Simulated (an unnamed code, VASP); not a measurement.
# C: VASP beside the unnamed code

```
CELL_PARAMETERS angstrom
-0.81150 0.81150 4.14044
0.81150 -0.81150 4.14044
0.81150 0.81150 -4.14044
ATOMIC_POSITIONS crystal
C 0.00000 0.00000 0.00000
```

Alike in both runs: task relaxation of cell and atoms; functional PBE; k mesh 46 × 46 × 46; occupations gaussian, width 0.1 eV; no spin polarisation.

|  | VASP | unnamed code |
| --- | --- | --- |
| version | VASP 6.6.1 | unnamed code |
| potentials or method | VASP PAW PBE potentials, release 64 (C) | scalar-relativistic, plane waves, PAW |
| plane-wave cutoff (eV) | 600 | 420 |
| valence electrons in the cell | 4 | 4 |

The unnamed code gave:

* gap on the k mesh at the Fermi level, each at its own relaxed structure (eV): none
* relaxed volume (Å³/atom): 10.92
* relaxed length of the cell vector where the two differ most in proportion (Å): 4.299

Task: Which values does VASP return?

Result: gap on the k mesh at the Fermi level, each at its own relaxed structure (eV): none; relaxed volume (Å³/atom): 10.06; relaxed length of the cell vector where the two differ most in proportion (Å): 3.989.

A gap of «none» marks a metal or a gap that the smearing closes. One of these differences is far larger than is usual between the two programs; its cause wasn't traced.

Cost of the runs:

|  | VASP | unnamed code |
| --- | --- | --- |
| wall time | not given | 6.2 min |
| run on | 1 core | 1 thread |
| processor | Intel Xeon 6975P-C (Granite Rapids) | Arm Neoverse N1 |
| launch command | `mpirun -np 1 vasp_std > vasp.out` | `dft run input.yaml --threads 1 --pin off --max-ram 2560MiB --backend cpu --events-out ev --progress --plain --runs-dir out` |

Each time is that of a single run on a shared host, so it is rough. The unnamed code's time covers its whole relaxation, of 4 steps. The unnamed code was a development build. These times show the scale of the cost.
